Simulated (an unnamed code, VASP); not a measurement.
## One calculation of As2Pb, two programs

```
As Pb
1.0
     3.91073   -0.00035    0.00014
    -0.00038    3.91113   -0.00379
     0.00034   -0.01064   11.04404
As Pb
4 2
Direct
  0.49953 0.49772 0.35334
  0.50067 0.50163 0.85333
  0.50025 0.50240 0.14668
  0.49972 0.49810 0.64666
  0.99907 0.99592 0.50000
  0.00076 0.00422 0.99999
```

Change from the starting cell: cell x2, atoms moved at random (sigma 0.15 Å) and cell strained at random (1.5 %), then relaxed without symmetry.

Alike in both runs: functional PBE; k mesh 6 × 6 × 2; occupations gaussian, width 0.2 eV; no spin polarisation.

The unnamed code relaxed the structure, and its values are those at the end. VASP's run is a single point on that final structure, the one shown.

```csv
,VASP,unnamed code
version,VASP 6.6.1,unnamed code
potentials or method,"VASP PAW PBE potentials, release 64 (As_d, Pb_d)","scalar-relativistic, plane waves, PAW"
plane-wave cutoff (eV),510,420
valence electrons in the cell,88,88
```

The unnamed code gave:

```
gap on the k mesh at the Fermi level (eV) : none
pressure (GPa)                            : 0.0
rms of the force components (eV/Å)        : 0.001
```

Question: What did VASP give for the same quantities?

Answer: gap on the k mesh at the Fermi level (eV): none; pressure (GPa): 0.0; rms of the force components (eV/Å): 0.010.

A gap of «none» marks a metal or a gap that the smearing closes. The functional is the same, so the differences come from potentials, cutoffs and numerics.

Spin-orbit coupling is off throughout.

How long it took:

- unnamed code: 220 s of wall time on 1 thread of an Arm Neoverse V2, started by `dft run input.yaml --threads 1 --pin off --max-ram 2048MiB --backend cpu --events-out ev --progress --plain --runs-dir out`.

Each run was timed once on a shared host, so it is rough. The unnamed code's time covers its whole relaxation, of 6 steps. The unnamed code was a development build.
